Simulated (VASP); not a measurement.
A run of VASP 6.6.1 is set up as follows.

The input INCAR:

```
SYSTEM = P
PREC = Accurate
ENCUT = 400
EDIFF = 1E-6
ISMEAR = 0
SIGMA = 0.1
LREAL = .False.
LASPH = .True.
NELM = 120
ALGO = Normal
ISIF = 2
LWAVE = .False.
LCHARG = .False.
LDIPOL = .True.
IDIPOL = 3
DIPOL = 0.5 0.5 0.462
GGA = PE
NBANDS = 12
GGA_COMPAT = .False.
NELMDL = -8
```

The input KPOINTS:

```
Automatic mesh
0
Gamma
  12 12 1
  0 0 0
```

File POSCAR:

```
P
1.0
    3.8839414348      0.0000000000      0.0000000000
   -1.9419707174      3.3635919494      0.0000000000
    0.0000000000      0.0000000000     23.8000000000
P
2
Direct
    0.3333333333      0.6666666667      0.4621848740
    0.6666666667      0.3333333333      0.4621848740
```

Potentials or basis: VASP PAW PBE potentials, release 64 (P).

Run with:

```sh
$ cat potpaw_PBE.64/P/POTCAR > POTCAR
$ mpirun -np 1 vasp_std > vasp.out
```

**Question.** Estimate the band gap on the k mesh.

**Answer.** Zero (bands 5 and 6 overlap by 0.65 eV).

Time and hardware: the PBE single point behind this (2 atoms in its input) needed 2.7 min of wall time on one MPI rank of Intel Xeon 8481C. The host was shared, so the time is rough.
